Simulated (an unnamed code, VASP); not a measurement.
# Two plane-wave programs on Ti

File INCAR:

```
SYSTEM = Ti
ALGO = Fast
EDIFF = 1E-6
ENCUT = 520
GGA = PS
ISIF = 2
ISMEAR = 0
LASPH = .TRUE.
LCHARG = .FALSE.
LREAL = .FALSE.
LWAVE = .FALSE.
NBANDS = 19
NELM = 60
PREC = Accurate
SIGMA = 0.15
```

Contents of KPOINTS:

```
k-points
0
G
  24 24 14
  0 0 0
```

File POSCAR:

```
Ti
1.0
    2.9004352003      0.0000000000      0.0000000000
   -1.4502176001      2.5118505655      0.0000000000
    0.0000000000      0.0000000000      4.5909904468
Ti
2
Direct
    0.3333333333      0.6666666667      0.2369309247
    0.6666666667      0.3333333333      0.7630690753
```

Input for the unnamed code:

```yaml
crystal:
  lattice:
    - [2.9004352003, 0.0, 0.0]
    - [-1.4502176001, 2.5118505655, 0.0]
    - [0.0, 0.0, 4.5909904468]
  atoms:
    - { symbol: Ti, position: [0.3333333333, 0.6666666667, 0.2369309247] }
    - { symbol: Ti, position: [0.6666666667, 0.3333333333, 0.7630690753] }
basis:
  ecutwfc: 420
kpoints:
  mp_grid: { grid: [24, 24, 14] }
hamiltonian:
  xc: pbesol
scf:
  occupations: { method: gaussian, width: 0.15 }
output:
  forces: true
  stress: true
  eigenvalues: true
```

Change from the starting cell: mode 6 (196.2 1/cm) frozen in, largest displacement -0.060 Å.

Alike in both runs: task single point; functional PBEsol; k mesh 24 × 24 × 14; occupations gaussian, width 0.15 eV; no spin polarisation.

|  | VASP | unnamed code |
| --- | --- | --- |
| version | VASP 6.6.1 | unnamed code |
| potentials or method | VASP PAW PBE potentials, release 64 (Ti_sv) | scalar-relativistic, plane waves, PAW |
| plane-wave cutoff (eV) | 520 | 420 |
| valence electrons in the cell | 24 | 24 |

```tsv
	VASP	unnamed code	unnamed code less VASP
gap on the k mesh at the Fermi level (eV)	none	none	-
pressure (GPa)	0.4	0.7	+0.32
traceless stress, the component that is largest in VASP (GPa)	0.50	0.49	-0.008
rms of the force components (eV/Å)	0.301	0.303	+0.0013
```

VASP's potentials were made for PBE, not for PBEsol. Atom by atom the forces differ by 0.001 eV/Å (rms over components). A gap of «none» marks a metal or a gap that the smearing closes.

How long it took:

- unnamed code: 4.3 s of wall time on 2 threads of an AMD EPYC 9R45 (Zen 5), started by `dft run input.yaml --threads 2 --pin off --max-ram 5120MiB --backend cpu --events-out ev --progress --plain --runs-dir out`.

Each time is that of a single run on a host shared with other jobs, which can slow it. A run may also have computed things that aren't shown. The unnamed code was a development build.
